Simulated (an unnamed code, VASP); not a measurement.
## Ca4As3 in VASP and in the unnamed code

```
Ca As
1.0
     6.29426    0.00000    0.00000
    -3.14713    5.45099    0.00000
     0.00000    0.00000    7.53359
Ca As
4 3
Direct
  0.33333 0.66667 0.75909
  0.33333 0.66667 0.24091
  0.66667 0.33333 0.24091
  0.66667 0.33333 0.75909
  0.74156 0.00000 0.00000
  0.00000 0.74156 0.00000
  0.25844 0.25844 0.00000
```

Alike in both runs: functional PBE; k mesh 6 × 6 × 6; occupations gaussian, width 0.1 eV; no spin polarisation.

The unnamed code relaxed the structure, and its values are those at the end. VASP's run is a single point on that final structure, the one shown.

|  | VASP | unnamed code |
| --- | --- | --- |
| version | VASP 6.6.1 | unnamed code |
| potentials or method | VASP PAW PBE potentials, release 64 (Ca_sv, As) | scalar-relativistic, plane waves, PAW |
| plane-wave cutoff (eV) | 520 | 420 |
| valence electrons in the cell | 55 | 85 |

VASP gave:

* gap on the k mesh at the Fermi level (eV): none
* pressure (GPa): 0.1
* rms of the force components (eV/Å): 0.010

Question: Which values does the unnamed code return?

Answer: gap on the k mesh at the Fermi level (eV): none; pressure (GPa): 0.0; rms of the force components (eV/Å): 0.001.

A gap of «none» marks a metal or a gap that the smearing closes. VASP's potentials hold 55 valence electrons a cell and the unnamed code's 85, so a difference there can come from the potentials and not from the codes.

Time and hardware:

|  | VASP | unnamed code |
| --- | --- | --- |
| wall time | not given | 5.7 min |
| run on | 1 core | 1 thread |
| processor | Intel Xeon 6975P-C (Granite Rapids) | Intel Xeon at 2.5 GHz (Skylake/Cascade Lake) |
| launch command | `mpirun -np 1 vasp_std > vasp.out` | `dft run input.yaml --threads 1 --pin off --max-ram 2560MiB --backend cpu --events-out ev --progress --plain --runs-dir out` |

Each run was timed once on a host shared with other jobs, which can slow it. The unnamed code's time covers its whole relaxation, of 6 steps. The unnamed code was a development build. These times show the scale of the cost.
